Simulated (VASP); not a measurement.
# NaCl (F-43m) in VASP: G0W0 quasiparticle levels with LDA

Aim: the G0W0 quasiparticle levels of NaCl with LDA.

Program: VASP 6.6.1. These are calculated values, not measurements. Logs are shortened: lines on timing, memory, paths and dates and some standing lists are left out, and cuts for length are marked.

## Step 1: The cell of the first run

It takes space group F-43m (No. 216, cubic). Conventional cell: a = 6.175 Å, b = 6.175 Å, c = 6.175 Å, α = 90.00°, β = 90.00°, γ = 90.00°. Within 3.5 Å of Na (site symmetry -43m) lie 4 Cl at 2.67 Å. Cl (site symmetry -43m) has 4 Na at 2.67 Å within 3.5 Å.

## Step 2: G0W0 quasiparticle levels, LDA

Contents of POSCAR:

```
NaCl
1.0
    0.0000000000      3.0872727924      3.0872727924
    3.0872727924      0.0000000000      3.0872727924
    3.0872727924      3.0872727924      0.0000000000
Na Cl
1 1
Direct
    0.0000000000      0.0000000000      0.0000000000
    0.2500000000      0.2500000000      0.2500000000
```

Contents of INCAR.step1:

```
SYSTEM = NaCl
PREC = Accurate
ENCUT = 500
EDIFF = 1E-8
ISMEAR = 0
SIGMA = 0.01
LREAL = .FALSE.
LASPH = .TRUE.
NELM = 100
ALGO = Normal
LWAVE = .TRUE.
LCHARG = .FALSE.
```

Contents of INCAR.step2:

```
SYSTEM = NaCl
PREC = Accurate
ENCUT = 500
EDIFF = 1E-8
ISMEAR = 0
SIGMA = 0.01
LREAL = .FALSE.
LASPH = .TRUE.
NELM = 1
ALGO = Exact
LWAVE = .TRUE.
LCHARG = .FALSE.
NBANDS = 229
LOPTICS = .TRUE.
ISTART = 1
```

Contents of INCAR.step3:

```
SYSTEM = NaCl
PREC = Accurate
ENCUT = 500
EDIFF = 1E-8
ISMEAR = 0
SIGMA = 0.01
LREAL = .FALSE.
LASPH = .TRUE.
ALGO = EVGW0
LWAVE = .FALSE.
LCHARG = .FALSE.
NELMGW = 1
NBANDS = 229
ENCUTGW = 140.0
NOMEGA = 96
PRECFOCK = Fast
ISTART = 1
NBANDSGW = 16
OMEGAMAX = 20
```

Contents of KPOINTS:

```
Automatic mesh
0
G
  4 4 4
  0 0 0
```

Potentials or basis: VASP PAW LDA potentials, release 64 (Na_sv_GW, Cl_GW).

Launch:

```console
> cat potpaw_LDA.64/Na_sv_GW/POTCAR potpaw_LDA.64/Cl_GW/POTCAR > POTCAR
> cp INCAR.step1 INCAR
> mpirun -np 1 vasp_std > vasp.out
> cp INCAR.step2 INCAR
> mpirun -np 1 vasp_std > vasp.out
> cp INCAR.step3 INCAR
> mpirun -np 1 vasp_std > vasp.out
```

OUTCAR:

```text
SYSTEM = NaCl
   PREC = Accurate
   ENCUT = 500
   EDIFF = 1E-8
   ISMEAR = 0
   LREAL = .FALSE.
   LASPH = .TRUE.
   NELMGW = 1
   ENCUTGW = 140.0
   PRECFOCK = Fast
   ISTART = 1

 ion  position               nearest neighbor table
   1  0.000  0.000  0.000-
   2  0.250  0.250  0.250-

  LATTYP: Found a face centered cubic cell.
 ALAT       =     6.1745455848

  Lattice vectors:

 A1 = (   0.0000000000,   3.0872727924,   3.0872727924)
 A2 = (   3.0872727924,   0.0000000000,   3.0872727924)
 A3 = (   3.0872727924,   3.0872727924,   0.0000000000)

Analysis of symmetry for initial positions (statically):
=====================================================================
 Subroutine PRICEL returns:
 Original cell was already a primitive cell.

 Routine SETGRP: Setting up the symmetry group for a
 face centered cubic supercell.

 Subroutine GETGRP returns: Found 24 space group operations
 (whereof 24 operations were pure point group operations)
 out of a pool of 48 trial point group operations.

The static configuration has the point symmetry T_d .

Analysis of symmetry for dynamics (positions and initial velocities):
=====================================================================
 Subroutine PRICEL returns:
 Original cell was already a primitive cell.

 Routine SETGRP: Setting up the symmetry group for a
 face centered cubic supercell.

 Subroutine GETGRP returns: Found 24 space group operations
 (whereof 24 operations were pure point group operations)
 out of a pool of 48 trial point group operations.

The dynamic configuration has the point symmetry T_d .

 Subroutine INISYM returns: Found 24 space group operations
 (whereof 24 operations are pure point group operations),
 and found     1 'primitive' translations

----------------------------------------------------------------------------------------

                                     Primitive cell

  volume of cell :      58.8512

  direct lattice vectors                    reciprocal lattice vectors
     0.000000000  3.087272792  3.087272792    -0.161955238  0.161955238  0.161955238
[... 46 lines left out ...]
  0.250000  0.250000  0.000000      6.000000
  0.500000  0.250000  0.000000     24.000000
 -0.250000  0.250000  0.000000     12.000000
  0.500000  0.500000  0.000000      3.000000
 -0.250000  0.500000  0.250000      6.000000
   k-points           NKPTS =      8   k-points in BZ     NKDIM =     64   number of bands    NBANDS=    229
   number of dos      NEDOS =    301   number of ions     NIONS =      2
   total plane-waves  NPLWV =  32768
   dimension x,y,z NGX =    32 NGY =   32 NGZ =   32
   dimension x,y,z NGXF=    64 NGYF=   64 NGZF=   64
   ions per type =               1   1
   NGX,Y,Z   is equivalent  to a cutoff of  12.18, 12.18, 12.18 a.u.
   NGXF,Y,Z  is equivalent  to a cutoff of  24.37, 24.37, 24.37 a.u.
 SYSTEM =  NaCl
   PREC   = accura    normal or accurate (medium, high low for compatibility)
   ISTART =      1    job   : 0-new  1-cont  2-samecut
   ICHARG =      0    charge: 1-file 2-atom 10-const
   ISPIN  =      1    spin polarized calculation?
   LNONCOLLINEAR =      F non collinear calculations
   LSORBIT =      F    spin-orbit coupling
   LASPH  =      T    aspherical Exc in radial PAW
   ENCUT  =  500.0 eV  36.75 Ry    6.06 a.u.   7.96  7.96  7.96*2*pi/ulx,y,z
   NELM   =     60;   NELMIN=  2; NELMDL=  0     # of ELM steps
   EDIFF  = 0.1E-07   stopping-criterion for ELM
   LREAL  =      F    real-space projection
   EDIFFG = 0.1E-06   stopping-criterion for IOM
   NSW    =      0    number of steps for IOM
   IBRION =     -1    ionic relax: 0-MD 1-quasi-New 2-CG
   NFREE  =      0    steps in history (QN), initial steepest desc. (CG)
   ISIF   =      0    stress and relaxation
   ISYM   =      3    0-nonsym 1-usesym 2-fastsym
   POTIM  = 0.5000    time-step for ionic-motion
   TEBEG  =    0.0;   TEEND  =   0.0 temperature during run
   PSTRESS=    0.0 pullay stress
   NELECT =      16.0000    total number of electrons
   NUPDOWN=      -1.0000    fix difference up-down
   EMIN   =  10.00;   EMAX   =-10.00  energy-range for DOS
   EFERMI =   0.00;   METHOD = LEGACY
   ISMEAR =     0;   SIGMA  =   0.01  broadening in eV -4-tet -1-fermi 0-gaus
   EFERMI_NEDOS =   21; number of points for ismear=-14 and -15
   IALGO  =     38    algorithm
   IMIX   =      4    mixing-type and parameters
     AMIX     =   0.40;   BMIX     =  1.00
     AMIX_MAG =   1.60;   BMIX_MAG =  1.00
  volume/ion in A,a.u.               =      29.43       198.57
  Fermi-wavevector in a.u.,A,eV,Ry     =   1.060547  2.004143 15.303281  1.124759
  Thomas-Fermi vector in A             =   2.195932
   LORBIT       =      0    0 simple, 1 ext, 2 COOP (PROOUT), +10 PAW based schemes
   GGA     = CA    functional components
   LHFCALC =     T    Hartree Fock is set to
   PRECFOCK=fast      Normal, Fast or Accurate (Low or Medium for compatibility)
   ENCUT4O =  -1.0   cutoff for four orbital integrals eV
   NKREDX  =     1    reduce k-point grid by
   NKREDY  =     1    reduce k-point grid by
   NKREDZ  =     1    reduce k-point grid by
   AEXX    =    1.0000 exact exchange contribution
   HFSCREEN=    0.0000 screening length (either q_TF or 0.3 A-1)
   HFSCREENC=   0.0000 screening length for correlation (either q_TF or 0.3 A-1)
   ENCUTFOCK=  -1.0 apply spherical cutoff to Coloumb kernel
   IVDW    =     0    specifies the selected vdW correction
   LEPSILON=     F    determine dielectric tensor
   LRPA    =     F    only Hartree local field effects (RPA)
   LRPAFORCE           =     F    calculate RPA forces
   ENCUTGW             = 140.0    cutoff for response function in eV
   ENCUTGWSOFT         = 112.0    soft cutoff for Coulomb kernel in GW response function in eV
   ENCUTLF             =  -1.0    cutoff for local field effects
   NELMGW              =     1    number of iterations in solving QP/BSE equation
   NELMHF              =     1    number of iterations in the inner HF iteration
   NKREDLFX            =     1    NKREDLFY  =   1   NKREDLFZ  =   1
 non-spin polarized calculation
 Gauss-broadening in eV      SIGMA  =   0.01
  energy-cutoff  :      500.00
  volume of cell :       58.85
 maximum number of plane-waves:      1524
  NGX = 18; NGY = 18; NGZ = 18
   NGX = 15   NGY = 15   NGZ = 15
 maximum number of plane-waves:       229
 NGX is ok and might be reduce to    18

 QP shifts <psi_nk| G(iteration)W_0 |psi_nk>: iteration 1
 for sc-GW calculations column KS-energies equals QP-energies in previous step
 and V_xc(KS)=  KS-energies - (<T + V_ion + V_H > + <T+V_H+V_ion>^1  + <V_x>^1)

 k-point   1 :       0.0000    0.0000    0.0000
  band No.  KS-energies  QP-energies   sigma(KS)   V_xc(KS)     V^pw_x(r,r')   Z            occupation Imag(sigma)

      1     -50.7621     -60.6362     -41.1055     -28.4408     -48.8562       0.7797       2.0000       0.2400
      2     -23.3406     -29.2228     -35.5147     -28.1895     -41.2270       0.8030       2.0000       0.0448
      3     -23.3406     -29.2228     -35.5147     -28.1895     -41.2270       0.8030       2.0000       0.0448
      4     -23.3406     -29.2228     -35.5147     -28.1895     -41.2270       0.8030       2.0000       0.0448
      5     -14.7946     -16.2515     -17.0707     -15.0279     -24.2587       0.7132       2.0000       1.2325
      6      -2.7725      -4.8618     -16.7942     -14.1573     -18.5368       0.7924       2.0000       0.0370
[... 135 lines left out ...]
      2     -23.3552     -29.1645     -35.4350     -28.1289     -41.1621       0.7951       2.0000       0.0619
      3     -23.3469     -29.1997     -35.4911     -28.1675     -41.2017       0.7992       2.0000       0.0462
      4     -23.3448     -29.2042     -35.4997     -28.1745     -41.2109       0.7999       2.0000       0.0461
      5     -14.5935     -16.0298     -17.3752     -15.3667     -24.5418       0.7151       2.0000       1.1678
      6      -3.4906      -5.6181     -15.9473     -13.2163     -17.7439       0.7790       2.0000       0.0419
[... 8 lines left out ...]
     15      12.1433      14.0215      -7.4410      -9.7213      -3.7596       0.8237       0.0000      -0.1846
     16      12.3749      14.4874      -8.7578     -11.4041      -4.9059       0.7983       0.0000      -0.1350
```

OUTCAR.step2:

```text
SYSTEM = NaCl
   PREC = Accurate
   ENCUT = 500
   EDIFF = 1E-8
[... 720 lines left out ...]
  --------------------------------------------------------------------------------------------------------------
     0.00000     2.42791     2.42791     2.42791    -0.00000    -0.00000     0.00000
     2.23888     2.53729     2.53729     2.53729    -0.00000    -0.00000     0.00000
     4.47776     2.91403     2.91403     2.91403    -0.00000    -0.00000     0.00000
     6.71663     3.20326     3.20326     3.20326    -0.00000    -0.00000     0.00000
     8.95551     2.80880     2.80880     2.80880     0.00000     0.00000    -0.00000
    11.19439    -0.69347    -0.69347    -0.69347     0.00000     0.00000     0.00000
[... 92 lines left out ...]
   219.41008     0.99257     0.99257     0.99257     0.00000     0.00000    -0.00000
   221.64895     0.99274     0.99274     0.99274     0.00000     0.00000    -0.00000
```

Wall time 3.4 min (1 thread of Intel Xeon 6975P-C (Granite Rapids), shared host); peak memory 0.7 GiB.

Results:

* Quasiparticle gap: 7.85 eV
* Least direct quasiparticle gap: 7.85 eV
* Band gap of the starting levels on the mesh: 4.55 eV
* Least direct gap of the starting levels on the mesh: 4.55 eV

Caveat: the k points lie up to 0.44 Å⁻¹ apart; bands, screening cutoff and mesh are small and nothing is extrapolated, so the quasiparticle values aren't converged; the structure was generated, so it needn't be the stable form of NaCl.
